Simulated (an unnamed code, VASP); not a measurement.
**Two plane-wave programs on LiSc3**

INCAR

```
  ALGO = Normal
  EDIFF = 1E-7
  EDIFFG = -0.08
  ENCUT = 600
  GGA = PE
  IBRION = 2
  ISIF = 3
  ISMEAR = 0
  LASPH = True
  LCHARG = False
  LREAL = False
  LWAVE = False
  NELM = 60
  NSW = 36
  PREC = Accurate
  SIGMA = 0.2
```

File KPOINTS:

```
k-points
0
Gamma
  7 7 3
```

Contents of POSCAR:

```
LiSc3
1.0
    1.6311996200     -2.2462937600      0.0000000000
    1.6311996200      2.2462937600      0.0000000000
    0.0000000000      0.0000000000      8.9670674300
Li Sc
1 3
Direct
    0.0000000000      0.0000000000      0.0000000000
    0.5000000000      0.5000000000      0.7470129700
    0.0000000000      0.0000000000      0.5000000000
    0.5000000000      0.5000000000      0.2529870300
```

Input for the unnamed code:

```yaml
crystal:
  lattice:
    - [1.63119962, -2.24629376, 0.0]
    - [1.63119962, 2.24629376, 0.0]
    - [0.0, 0.0, 8.96706743]
  atoms:
    - { symbol: Li, position: [0.0, 0.0, 0.0] }
    - { symbol: Sc, position: [0.5, 0.5, 0.74701297] }
    - { symbol: Sc, position: [0.0, 0.0, 0.5] }
    - { symbol: Sc, position: [0.5, 0.5, 0.25298703] }
basis:
  ecutwfc: 420
kpoints:
  mp_grid: { grid: [7, 7, 3] }
hamiltonian:
  xc: pbe
scf:
  occupations: { method: gaussian, width: 0.2 }
  lower_state_search: "off"
output:
  forces: true
  stress: true
  eigenvalues: true
relax:
  adjacent_minimum: "off"
  f_tol: 0.08
  max_steps: 16
  cell: { stress_tol: 0.8 }
```

Change from the starting cell: species swapped into the VFe3 type (Cmmm, No. 65).

Alike in both runs: task relaxation of cell and atoms; functional PBE; k mesh 7 × 7 × 3; occupations gaussian, width 0.2 eV; no spin polarisation.

|  | VASP | unnamed code |
| --- | --- | --- |
| version | VASP 6.6.1 | unnamed code |
| potentials or method | VASP PAW PBE potentials, release 64 (Li_sv, Sc_sv), cutoff 600 eV | scalar-relativistic, plane waves, PAW |
| valence electrons in the cell | 36 | 36 |

VASP gave:

- gap on the k mesh at the Fermi level, each at its own relaxed structure (eV): none
- relaxed volume (Å³/atom): 23.88
- relaxed length of the cell vector where the two differ most in proportion (Å): 3.168

Task: What did the unnamed code give for the same quantities?

Result: gap on the k mesh at the Fermi level, each at its own relaxed structure (eV): none; relaxed volume (Å³/atom): 23.77; relaxed length of the cell vector where the two differ most in proportion (Å): 3.151.

A gap of «none» marks a metal or a gap that the smearing closes.

Noted on VASP's run: the cutoff is under 1.25 times that of the potentials, so the pressure is a little rough; the volume moved by over 15 %.

Time and hardware:

|  | unnamed code | VASP |
| --- | --- | --- |
| wall time | 22 s | not given |
| run on | 1 thread | 1 core |
| processor | Intel Xeon at 2.7 GHz | virtual AMD Turin |
| launch command | `dft run input.yaml --threads 1 --pin off --max-ram 2560MiB --backend cpu --events-out ev --progress --plain --runs-dir out` | `mpirun -np 1 vasp_std > vasp.out` |

Each run was timed once on a host shared with other jobs, which can slow it. The unnamed code's time covers its whole relaxation, of 6 steps. The unnamed code was a development build. These times show the scale of the cost.
